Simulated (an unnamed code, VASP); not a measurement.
**One calculation of YZr2, two programs**

```
CELL_PARAMETERS angstrom
2.69243 1.55448 3.00640
-2.69243 1.55448 3.00640
0.00000 -3.10895 3.00640
ATOMIC_POSITIONS crystal
Y 0.02966 0.02966 0.02966
Zr 0.69052 0.69052 0.69052
Zr 0.36916 0.36916 0.36916
```

Alike in both runs: functional PBE; dispersion D3(BJ); k mesh 3 × 3 × 3; occupations gaussian, width 0.1 eV; no spin polarisation.

The unnamed code relaxed the structure, and its values are those at the end. VASP's run is a single point on that final structure, the one shown.

|  | VASP | unnamed code |
| --- | --- | --- |
| version | VASP 6.6.1 | unnamed code |
| potentials or method | VASP PAW PBE potentials, release 64 (Y_sv, Zr_sv), cutoff 520 eV | scalar-relativistic, plane waves, PAW |
| valence electrons in the cell | 35 | 35 |

The unnamed code gave:

- gap on the k mesh at the Fermi level (eV): none
- pressure (GPa): 0.0
- rms of the force components (eV/Å): 0.005

**Question.** What did VASP give for the same quantities?

**Answer.** gap on the k mesh at the Fermi level (eV): none; pressure (GPa): -0.1; rms of the force components (eV/Å): 0.004.

A gap of «none» marks a metal or a gap that the smearing closes.

The k mesh is coarse, so the values compare programs but aren't converged.

How long it took:

|  | unnamed code | VASP |
| --- | --- | --- |
| wall time | 23 s | not given |
| run on | 1 thread | 1 core |
| processor | Arm Neoverse V2 | Intel Xeon 6975P-C (Granite Rapids) |
| launch command | `dft run input.yaml --threads 1 --pin off --max-ram 2560MiB --backend cpu --events-out ev --progress --plain --runs-dir out` | `mpirun -np 1 vasp_std > vasp.out` |

Each time is that of a single run on a host shared with other jobs, which can slow it. The unnamed code's time covers its whole relaxation, of 12 steps. The unnamed code was a development build. These times show the scale of the cost.
